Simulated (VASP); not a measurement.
# SrCu3Ge: single point with PBE

The system is SrCu3Ge.

```
Sr Cu Ge
1.0
     4.93938    0.00000    0.00000
    -2.46969    4.27763    0.00000
     0.00000    0.00000    5.40333
Sr Cu Ge
1 3 1
Direct
  0.33333 0.66667 0.00000
  0.00000 0.00000 0.00000
  0.66667 0.33333 0.50000
  0.33333 0.66667 0.50000
  0.66667 0.33333 0.00000
```

The cell was generated, and may not be a known phase.

* Program: VASP 6.6.1
* Task: single point
* Functional: PBE
* Potentials or basis: VASP PAW PBE potentials, release 64 (Sr_sv, Cu, Ge_d)
* Cutoff: 600 eV
* k mesh: 4 × 4 × 3
* Occupations: gaussian, width 0.2 eV
* Spin: no spin polarisation
* Dipole correction: no
* Further INCAR settings: ALGO = Normal; EDIFF = 1e-06; NBANDS = 36

| Property | Result |
| --- | --- |
| Pressure | 0.4 GPa |
| Band gap on the k mesh | zero (an odd number of electrons rules out a gap without spin polarisation) |

Stress tensor (GPa, compression positive):
```
0.53 0.00 0.00
0.00 0.53 0.00
0.00 0.00 0.12
```

Levels at points of the mesh, in eV from the Fermi level:
```
           k point  band 26  band 27  band 28  band 29  band 30  band 31  band 32  band 33
(0.00, 0.00, 0.00)    -1.25    -1.16    -0.63    -0.63     0.70     3.86     3.86     4.12
(0.50, 0.00, 0.00)    -1.49    -0.84    -0.42    -0.11     0.62     1.98     3.11     3.50
```

It took 77 s on 1 thread of Intel Xeon 8481C, on a shared host, peak memory 0.28 GiB.

Caveat: the k points lie up to 0.39 Å⁻¹ apart, too coarse for converged energies and pressures of a metal.
